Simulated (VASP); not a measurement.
**BaO: single point with PBE**

The system is BaO.

```
Ba O
1.0
     0.00000    2.77194    2.77194
     2.77194    0.00000    2.77194
     2.77194    2.77194    0.00000
Ba O
1 1
Direct
  0.00000 0.00000 0.00000
  0.50000 0.50000 0.50000
```

| Property | Result |
| --- | --- |
| Program | VASP 6.6.1 |
| Task | single point |
| Functional | PBE |
| Potentials or basis | VASP PAW PBE potentials, release 64 (Ba_sv, O) |
| Cutoff | 600 eV |
| k mesh | 4 × 4 × 4 |
| Occupations | gaussian, width 0.01 eV |
| Spin | no spin polarisation |
| Dipole correction | no |
| Further INCAR settings | ALGO = Normal; EDIFF = 1e-06; NBANDS = 15 |

- Pressure: 2.8 GPa
- Band gap on the k mesh: 1.98 eV

Levels at points of the mesh, in eV from the valence-band top:
```
           k point  band 4  band 5  band 6  band 7  band 8  band 9  band 10  band 11  band 12  band 13
(0.00, 0.00, 0.00)  -10.44  -10.44   -0.33   -0.33   -0.33    3.53     4.68     4.68     4.68     6.94
(0.50, 0.00, 0.00)  -10.56  -10.56   -1.99   -1.47   -1.47    4.92     7.14     7.14     8.17    10.47
(0.50, 0.50, 0.00)  -11.01  -11.01   -0.15   -0.15    0.00    1.98     5.96     8.87     9.37     9.70
```

Wall time 12 s on 1 thread of Intel Xeon 8259CL, on a shared host, peak memory 0.17 GiB.

Caveat: the k points lie up to 0.49 Å⁻¹ apart; spin-orbit coupling is left out, which moves the levels of the heavy elements. A k mesh can miss the band edges.
